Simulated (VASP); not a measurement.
**Ni: electric field gradients with PBE**

The system is Ni.

```
CELL_PARAMETERS angstrom
0.00000 1.75961 1.75961
1.75961 0.00000 1.75961
1.75961 1.75961 0.00000
ATOMIC_POSITIONS crystal
Ni 0.00000 0.00000 0.00000
```

```json
{"Program": "VASP 6.6.1", "Task": "electric field gradients", "Functional": "PBE", "Potentials or basis": "VASP PAW PBE potentials, release 64 (Ni)", "Cutoff": "520 eV", "k mesh": "18 × 18 × 18", "Occupations": "fermi-dirac, width 0.08 eV", "Spin": "non-collinear spin, typed start, spin-orbit coupling", "Starting moments": "[[0.0, 0.0, 1.5]] μB", "Dipole correction": "no", "Further INCAR settings": "ALGO = Normal; EDIFF = 1e-08; NBANDS = 21"}
```

```json
{"Pressure": "0.0 GPa", "Net moment": "0.61 μB per cell", "Largest electric field gradient by atom": "under 0.05 V/Å² on every atom", "Valence electrons inside the program's atomic spheres": "Ni 9.31"}
```

Moments on the atoms (μB; x, y, z):
```
Ni  0.00 0.00 0.62
```

Wall time 18 min on 1 thread of AMD EPYC (Zen 3), with other jobs on the host, peak memory 0.34 GiB.
